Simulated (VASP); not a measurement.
Set up this calculation in VASP 6.6.1, as the native input.

```yaml
Task: single point
Functional: LDA
Potentials_or_basis: VASP PAW LDA potentials, release 64 (Ge_d)
Cutoff: 500 eV
k_mesh: 3 × 3 × 2
Occupations: fermi-dirac, width 0.1 eV
Spin: no spin polarisation
Dipole_correction: no
Further_INCAR_settings: ALGO = Normal; EDIFF = 1e-06; NBANDS = 21
```

The structure of Ge lies in POSCAR:

```
Ge
1.0
    1.4880529300     -2.5946896100      0.0000000000
    1.4880529300      2.5946896100      0.0000000000
    0.0000000000      0.0000000000      4.7275957900
Ge
2
Direct
    0.6665533705      0.3334466295      0.2500000005
    0.3334466295      0.6665533705      0.7499999995
```

This isn't the form of Ge at room conditions, which is diamond.

The input as run:

INCAR

```
PREC = Accurate ; ENCUT = 500
EDIFF = 1E-6 ; ISMEAR = -1
SIGMA = 0.1 ; LREAL = False
LASPH = True ; NELM = 120
ALGO = Normal ; ISIF = 2
LWAVE = False ; LCHARG = False
NBANDS = 21 ; GGA_COMPAT = False
```

KPOINTS

```
regular mesh
0
Gamma
  3 3 2
```

Potentials or basis: VASP PAW LDA potentials, release 64 (Ge_d).

Launch:

```console
$ cat potpaw_LDA.64/Ge_d/POTCAR > POTCAR
$ mpirun -np 1 vasp_std > vasp.out
```

It gave:

| Property | Result |
| --- | --- |
| Pressure | -6.6 GPa |
| Largest force | 0.018 eV/Å |
| Band gap on the k mesh | zero (bands 14 and 15 overlap by 8.84 eV) |

Caveat: the k points lie up to 0.81 Å⁻¹ apart, too coarse for converged energies and pressures of a metal.

It took 2.7 s on 1 thread of Intel Xeon 8481C, with other jobs on the host, peak memory 0.13 GiB.
